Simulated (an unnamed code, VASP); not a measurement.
Two plane-wave programs on C

```xyz
12
Lattice="2.4921 0.0000 0.0000 -1.2461 2.1583 0.0000 0.0000 0.0000 12.7015" Properties=species:S:1:pos:R:3 pbc="T T T"
C     0.0000    0.0000    2.3734
C     0.0000    0.0000    8.7242
C     0.0000    0.0000    3.9773
C     0.0000    0.0000   10.3281
C     0.0000    1.4388    6.6146
C     1.2461    0.7194    0.2638
C     0.0000    1.4388   12.4377
C     1.2461    0.7194    6.0869
C     0.0000    1.4388    8.1932
C     1.2461    0.7194    1.8425
C     0.0000    1.4388   10.8590
C     1.2461    0.7194    4.5083
```

Alike in both runs: task single point; functional LDA; k mesh 12 × 12 × 2; occupations gaussian, width 0.05 eV; no spin polarisation.

```csv
,VASP,unnamed code
version,VASP 6.6.1,unnamed code
potentials or method,"VASP PAW LDA potentials, release 64 (C), cutoff 520 eV","scalar-relativistic, plane waves, PAW"
valence electrons in the cell,48,48
```

|  | VASP | unnamed code | unnamed code less VASP |
| --- | --- | --- | --- |
| gap on the k mesh at the Fermi level (eV) | 4.49 | 4.49 | +0.007 |
| least direct gap on the mesh (eV) | 4.66 | 4.66 | 0.000 |
| pressure (GPa) | -12.3 | -13.9 | -1.54 |
| traceless stress, the component that is largest in VASP (GPa) | -24.84 | -24.70 | +0.137 |
| rms of the force components (eV/Å) | 0.017 | 0.019 | +0.0019 |

LDA's correlation is that of Perdew and Zunger in VASP and of Perdew and Wang (1992) in the unnamed code. Atom by atom the forces differ by 0.008 eV/Å (rms over components).

Time and hardware:

- unnamed code: 6.6 s of wall time on 2 threads of an Arm Neoverse N1, started by `dft run input.yaml --threads 2 --pin off --max-ram 4096MiB --backend cpu --events-out ev --progress --plain --runs-dir out`.

Each time is that of a single run on a shared host, so it is rough. A run may also have computed things that aren't shown. The unnamed code was a development build.
